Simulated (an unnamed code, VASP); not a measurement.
Tl2Te2O in VASP and in the unnamed code

INCAR

```
SYSTEM = Tl2Te2O
ALGO = Normal
EDIFF = 1E-6
EDIFFG = -0.04
ENCUT = 600
GGA = PE
IBRION = 2
ISIF = 3
ISMEAR = 0
IVDW = 12
LASPH = .TRUE.
LCHARG = .FALSE.
LREAL = .FALSE.
LWAVE = .FALSE.
NELM = 80
NSW = 90
PREC = Accurate
SIGMA = 0.1
```

File KPOINTS:

```
k-points
0
G
  6 6 2
  0 0 0
```

Contents of POSCAR:

```
Tl2Te2O
1.0
    4.1210853200      0.0000000000      0.0000000000
   -2.0605426600      3.5689645800      0.0000000000
    0.0000000000      0.0000000000      9.9023251900
Tl Te O
2 2 1
Direct
    0.6666666700      0.3333333300      0.0926318300
    0.3333333300      0.6666666700      0.9073681700
    0.3333333300      0.6666666700      0.3307838700
    0.6666666700      0.3333333300      0.6692161300
    0.0000000000      0.0000000000      0.0000000000
```

Input for the unnamed code:

```yaml
crystal:
  lattice:
    - [4.12108532, 0.0, 0.0]
    - [-2.06054266, 3.56896458, 0.0]
    - [0.0, 0.0, 9.90232519]
  atoms:
    - { symbol: Tl, position: [0.66666667, 0.33333333, 0.09263183] }
    - { symbol: Tl, position: [0.33333333, 0.66666667, 0.90736817] }
    - { symbol: Te, position: [0.33333333, 0.66666667, 0.33078387] }
    - { symbol: Te, position: [0.66666667, 0.33333333, 0.66921613] }
    - { symbol: O, position: [0.0, 0.0, 0.0] }
basis:
  ecutwfc: 420
kpoints:
  mp_grid: { grid: [6, 6, 2] }
hamiltonian:
  xc: pbe
  dispersion: d3bj
scf:
  occupations: { method: gaussian, width: 0.1 }
  lower_state_search: "off"
output:
  forces: true
  stress: true
  eigenvalues: true
relax:
  adjacent_minimum: "off"
  f_tol: 0.04
  max_steps: 70
  cell: { stress_tol: 0.4 }
```

Alike in both runs: task relaxation of cell and atoms; functional PBE; dispersion D3(BJ); k mesh 6 × 6 × 2; occupations gaussian, width 0.1 eV; no spin polarisation.

|  | VASP | unnamed code |
| --- | --- | --- |
| version | VASP 6.6.1 | unnamed code |
| potentials or method | VASP PAW PBE potentials, release 64 (Tl_d, Te, O) | scalar-relativistic, plane waves, PAW |
| plane-wave cutoff (eV) | 600 | 420 |
| valence electrons in the cell | 44 | 64 |

VASP gave:

```
gap on the k mesh at the Fermi level, each at its own relaxed structure (eV)  : none
relaxed volume (Å³/atom)                                                      : 23.73
relaxed length of the cell vector where the two differ most in proportion (Å) : 11.032
```

What did the unnamed code give for the same quantities?

gap on the k mesh at the Fermi level, each at its own relaxed structure (eV): none; relaxed volume (Å³/atom): 24.75; relaxed length of the cell vector where the two differ most in proportion (Å): 10.113.

A gap of «none» marks a metal or a gap that the smearing closes. One of these differences is far larger than is usual between the two programs; its cause wasn't traced. VASP's potentials hold 44 valence electrons a cell and the unnamed code's 64, so a difference there can come from the potentials and not from the codes.

Neither program's run includes spin-orbit coupling. Noted on VASP's run: the volume moved by over 15 %.

How long it took:

- unnamed code: 112 s of wall time on 1 thread of an Intel Xeon at 2.5 GHz (Skylake/Cascade Lake), started by `dft run input.yaml --threads 1 --pin off --max-ram 2560MiB --backend cpu --events-out ev --progress --plain --runs-dir out`.

Each time is that of a single run on a shared host, so it is rough. The unnamed code's time covers its whole relaxation, of 10 steps. The unnamed code was a development build.
